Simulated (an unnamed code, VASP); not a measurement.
# Si in VASP and in the unnamed code

```xyz
2
Lattice="3.8472 0.0000 0.0000 -1.9236 3.3318 0.0000 0.0000 0.0000 17.4726" Properties=species:S:1:pos:R:3 pbc="T T T"
Si    0.0000    2.2212    8.9726
Si    1.9236    1.1106    8.5000
```

Alike in both runs: functional PBE; dispersion D3(BJ); k mesh 9 × 9 × 1; occupations gaussian, width 0.05 eV; no spin polarisation.

The unnamed code relaxed the structure, and its values are those at the end. VASP's run is a single point on that final structure, the one shown.

|  | VASP | unnamed code |
| --- | --- | --- |
| version | VASP 6.6.1 | unnamed code |
| potentials or method | VASP PAW PBE potentials, release 64 (Si) | scalar-relativistic, plane waves, PAW |
| plane-wave cutoff (eV) | 400 | 420 |
| valence electrons in the cell | 8 | 8 |

|  | VASP | unnamed code | unnamed code less VASP |
| --- | --- | --- | --- |
| gap on the k mesh at the Fermi level (eV) | none | none | - |
| rms of the force components (eV/Å) | 0.003 | 0.001 | -0.0021 |

A gap of «none» marks a metal or a gap that the smearing closes.

Time and hardware:

- unnamed code: 6.8 s of wall time on 1 thread of an Intel Xeon Platinum 8488C (Sapphire Rapids), started by `dft run input.yaml --threads 1 --pin off --max-ram 2211MiB --backend cpu --events-out ev --progress --plain --runs-dir out`.

Each time is that of a single run on a host shared with other jobs, which can slow it. The unnamed code's time covers its whole relaxation, of 2 steps. The unnamed code was a development build.
